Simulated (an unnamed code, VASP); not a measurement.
One calculation of Mg3NiSe4, two programs

Contents of POSCAR:

```
Mg3NiSe4
1.0
    3.8263948447     -5.4127423529      0.0000000000
    3.8263948447      5.4127423529      0.0000000000
    0.0000000000      0.0000000000      3.8247326824
Mg Ni Se
3 1 4
Direct
    0.0000000000      0.5000000000      0.0000000000
    0.5000000000      0.0000000000      0.0000000000
    0.5000000000      0.5000000000      0.5000000000
    0.0000000000      0.0000000000      0.5000000000
    0.7678390395      0.7678390395      0.0000000000
    0.7551041347      0.2448958653      0.5000000000
    0.2321609605      0.2321609605      0.0000000000
    0.2448958653      0.7551041347      0.5000000000
```

INCAR.step1

```
SYSTEM = Mg3NiSe4
PREC = Accurate
ENCUT = 660
ISMEAR = 0
SIGMA = 0.1
LREAL = .FALSE.
LASPH = .TRUE.
NELM = 200
ISPIN = 2
MAGMOM = 0 0 0 2 0 0 0 0
LMAXMIX = 4
NBANDS = 34
GGA = PE
ALGO = Normal
EDIFF = 1E-5
LWAVE = .TRUE.
LCHARG = .FALSE.
GGA_COMPAT = .FALSE.
KPAR = 4
```

The input INCAR.step2:

```
SYSTEM = Mg3NiSe4
PREC = Accurate
ENCUT = 660
EDIFF = 1E-6
ISMEAR = 0
SIGMA = 0.1
LREAL = .FALSE.
LASPH = .TRUE.
NELM = 200
ALGO = Normal
ISIF = 2
LWAVE = .FALSE.
LCHARG = .FALSE.
ISPIN = 2
MAGMOM = 0 0 0 2 0 0 0 0
LORBIT = 11
LMAXMIX = 4
METAGGA = R2SCAN
LMIXTAU = .TRUE.
NBANDS = 34
ISTART = 1
GGA_COMPAT = .FALSE.
KPAR = 4
```

Contents of KPOINTS:

```
regular mesh
0
G
  6 6 10
  0 0 0
```

Input for the unnamed code:

```yaml
crystal:
  lattice:
    - [3.8263948447, -5.4127423529, 0.0]
    - [3.8263948447, 5.4127423529, 0.0]
    - [0.0, 0.0, 3.8247326824]
  atoms:
    - { symbol: Mg, position: [0.0, 0.5, 0.0] }
    - { symbol: Mg, position: [0.5, 0.0, 0.0] }
    - { symbol: Mg, position: [0.5, 0.5, 0.5] }
    - { symbol: Ni, position: [0.0, 0.0, 0.5], spin: 2.0 }
    - { symbol: Se, position: [0.7678390395, 0.7678390395, 0.0] }
    - { symbol: Se, position: [0.7551041347, 0.2448958653, 0.5] }
    - { symbol: Se, position: [0.2321609605, 0.2321609605, 0.0] }
    - { symbol: Se, position: [0.2448958653, 0.7551041347, 0.5] }
basis:
  ecutwfc: 500
kpoints:
  mp_grid: { grid: [6, 6, 10] }
  band_path:
    path:
      - [[0.0, 0.0, 0.0], [-0.5, 0.5, 0.0], [-0.37493521, 0.62506479, 0.0]]
      - [[0.37493521, 0.37493521, 0.0], [0.0, 0.0, 0.0], [0.0, 0.0, 0.5], [0.37493521, 0.37493521, 0.5]]
      - [[-0.37493521, 0.62506479, 0.5], [-0.5, 0.5, 0.5], [-0.5, 0.5, 0.0]]
      - [[0.0, 0.0, 0.0], [0.0, 0.5, 0.0], [0.0, 0.5, 0.5], [0.0, 0.0, 0.5], [-0.5, 0.5, 0.5]]
    npoints: 14
hamiltonian:
  xc: r2scan
scf:
  occupations: { method: gaussian, width: 0.1 }
  n_extra_bands: 20
output:
  forces: true
  stress: true
  eigenvalues: true
  populations: true
  dos: { projected: true, de: 0.02, nscf_kmesh: { grid: [8, 8, 12] } }
  bader: true
  write_density: true
  write_potential: true
  elf: true
  volumetric_format: npy
magnetization:
  spin_polarized: true
```

Alike in both runs: task single point; functional r2SCAN; k mesh 6 × 6 × 10; occupations gaussian, width 0.1 eV; collinear spin.

```csv
,VASP,unnamed code
version,VASP 6.6.1,unnamed code
potentials or method,"VASP PAW PBE potentials, release 64 (Mg, Ni, Se)","scalar-relativistic, plane waves, PAW"
plane-wave cutoff (eV),660,500
valence electrons in the cell,40,112
```

```csv
,VASP,unnamed code,unnamed code less VASP
gap on the k mesh at the Fermi level (eV),0.57,0.64,+0.064
least direct gap on the mesh (eV),0.71,0.78,+0.064
pressure (GPa),-1.1,-0.9,+0.25
"traceless stress, the component that is largest in VASP (GPa)",-0.07,-0.06,+0.006
rms of the force components (eV/Å),0.079,0.072,-0.0068
net moment per atom (μB),0.25,0.25,0.000
size of the moment on the site where the two differ most (μB),1.43,1.46,+0.030
```

VASP's potentials were made for PBE, not for r2SCAN. Site moments also hang on the region over which each program counts them. Atom by atom the forces differ by 0.007 eV/Å (rms over components). VASP's potentials hold 40 valence electrons a cell and the unnamed code's 112, so a difference there can come from the potentials and not from the codes. The unnamed code's warnings: stability check not made.

Cost of the runs:

|  | unnamed code | VASP |
| --- | --- | --- |
| wall time | 13 min | not given |
| run on | 1 thread | 4 cores (one MPI rank each) |
| processor | Intel Xeon at 2.7 GHz | AMD EPYC 7R43 (Zen 3) |
| launch command | `dft run input.yaml --threads 1 --pin off --max-ram 2560MiB --backend cpu --events-out ev --progress --plain --runs-dir out` | `mpirun -np 4 vasp_std > vasp.out` |

Each time is that of a single run on a shared host, so it is rough. A run may also have computed things that aren't shown. The unnamed code was a development build.
